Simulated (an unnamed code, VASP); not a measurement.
# La2Cu2Se2O3 in VASP and in the unnamed code

```
La Cu O Se
1.0
     0.00000    4.09468    0.00000
     4.09468    0.00000    0.00000
     2.04734    2.04734   -9.26848
La Cu O Se
2 2 3 2
Direct
  0.68344 0.68344 0.63312
  0.31656 0.31656 0.36688
  0.00000 0.50000 0.00000
  0.50000 0.00000 0.00000
  0.25000 0.75000 0.50000
  0.75000 0.25000 0.50000
  0.50000 0.50000 0.00000
  0.09516 0.09516 0.80968
  0.90484 0.90484 0.19032
```

Alike in both runs: task single point; functional PBE; k mesh 5 × 5 × 5; occupations tetrahedron; no spin polarisation.

```csv
,VASP,unnamed code
version,VASP 6.6.1,unnamed code
potentials or method,"VASP PAW PBE potentials, release 64 (La, Cu, O, Se)",PAW plane waves
plane-wave cutoff (eV),520,420
valence electrons in the cell,74,110
```

The unnamed code gave:

```
gap on the k mesh at the Fermi level (eV)                     : none
pressure (GPa)                                                : -1.0
traceless stress, the component that is largest in VASP (GPa) : -0.07
rms of the force components (eV/Å)                            : 0.022
```

**Question.** What did VASP give for the same quantities?

**Answer.** gap on the k mesh at the Fermi level (eV): none; pressure (GPa): -1.0; traceless stress, the component that is largest in VASP (GPa): -0.15; rms of the force components (eV/Å): 0.016.

Atom by atom the forces differ by 0.006 eV/Å (rms over components). A gap of «none» marks a metal or a gap that the smearing closes. The functional is the same, so the differences come from potentials, cutoffs and numerics. VASP's potentials hold 74 valence electrons a cell and the unnamed code's 110, so a difference there can come from the potentials and not from the codes. The unnamed code's warnings: band table not solved further, stress scf threshold loose, tetrahedron derivatives may miss energy slope.

Spin-orbit coupling is off throughout.

Time and hardware:

|  | VASP | unnamed code |
| --- | --- | --- |
| wall time | not given | 22 s |
| run on | 1 core | 1 thread |
| processor | Intel Xeon Platinum 8488C (Sapphire Rapids) | Arm Neoverse V1 |
| launch command | `mpirun -np 1 vasp_std > vasp.out` | `dft run input.yaml --threads 1 --pin off --max-ram 2560MiB --backend cpu --events-out ev --progress --plain --runs-dir out` |

Each time is that of a single run on a shared host, so it is rough. A time includes anything else that the run computed. The unnamed code was a development build.
